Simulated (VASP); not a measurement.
A run of VASP 6.6.1 is set up as follows.

Contents of POSCAR:

```
I
1.0
    0.0000000000      2.3656004428      3.9098401324
    2.1922454667      0.0000000000      3.9098401324
    2.1922454667      2.3656004428      0.0000000000
I
1
Direct
    0.0000000000      0.0000000000      0.0000000000
```

INCAR.step1

```
SYSTEM = I
PREC     = Accurate       ! precision mode
ENCUT    = 550            ! plane-wave cutoff, eV
ISMEAR   = -1             ! smearing method
SIGMA    = 0.05           ! smearing width, eV
LREAL    = .FALSE.        ! projectors in reciprocal space
LASPH    = .TRUE.         ! aspherical terms in the spheres
NELM     = 120            ! most SCF steps
GGA      = PE             ! functional
ALGO     = Normal         ! electronic algorithm
EDIFF    = 1E-5           ! SCF threshold, eV
LWAVE    = .TRUE.         ! write WAVECAR
LCHARG   = .FALSE.        ! write CHGCAR
GGA_COMPAT= .FALSE.      
IBRION   = 2              ! ionic algorithm
ISIF     = 3              ! what is computed and relaxed
EDIFFG   = -0.005         ! ionic threshold
NELMIN   = 4            
NSW      = 100            ! ionic steps
```

The input INCAR.step2:

```
SYSTEM = I
PREC     = Accurate       ! precision mode
ENCUT    = 550            ! plane-wave cutoff, eV
EDIFF    = 1E-7           ! SCF threshold, eV
ISMEAR   = -1             ! smearing method
SIGMA    = 0.05           ! smearing width, eV
LREAL    = .FALSE.        ! projectors in reciprocal space
LASPH    = .TRUE.         ! aspherical terms in the spheres
NELM     = 120            ! most SCF steps
ALGO     = Normal         ! electronic algorithm
ISIF     = 3              ! what is computed and relaxed
LWAVE    = .FALSE.        ! write WAVECAR
LCHARG   = .FALSE.        ! write CHGCAR
METAGGA  = R2SCAN         ! meta-GGA
LMIXTAU  = .TRUE.       
IBRION   = 2              ! ionic algorithm
NSW      = 60             ! ionic steps
EDIFFG   = -0.01          ! ionic threshold
PSTRESS  = 50.0         
ISTART   = 1            
GGA_COMPAT= .FALSE.      
NELMIN   = 4
```

Contents of KPOINTS:

```
regular mesh
0
G
  9 9 9
  0 0 0
```

Potentials or basis: VASP PAW PBE potentials, release 64 (I).

Command:

```sh
$ cat potpaw_PBE.64/I/POTCAR > POTCAR
$ cp INCAR.step1 INCAR
$ mpirun -np 1 vasp_std > vasp.out
$ cp INCAR.step2 INCAR
$ mpirun -np 1 vasp_std > vasp.out
```

Q: Predict the space group after relaxing (to 0.1 Å).

A: I4/mmm (No. 139).

Q: Predict the relaxed cell.

A: a = 3.995 Å, b = 3.999 Å, c = 3.135 Å, α = 66.86°, β = 66.98°, γ = 46.17°.

Q: What does it give for the relaxed volume?

A: 32.68 Å³/atom.

Final structure:
```cif
data_structure
_symmetry_space_group_name_H-M 'P 1'
_symmetry_Int_Tables_number 1
_cell_length_a 3.9955
_cell_length_b 3.9990
_cell_length_c 3.1345
_cell_angle_alpha 66.856
_cell_angle_beta 66.976
_cell_angle_gamma 46.169
_cell_volume 32.68
loop_
_atom_site_label
_atom_site_type_symbol
_atom_site_fract_x
_atom_site_fract_y
_atom_site_fract_z
_atom_site_occupancy
I1 I 0.00000 0.00000 0.00000 1
```

Caveat: the cell is relaxed towards a set pressure, so the run minimises the enthalpy, not the energy; the volume moved by over 15 % at a fixed basis, so the end points are rough; the PAW data sets were made with another functional, which shifts forces and pressure a little; an odd number of electrons without spin polarisation forces a metal; a magnetic or distorted state may lie lower.
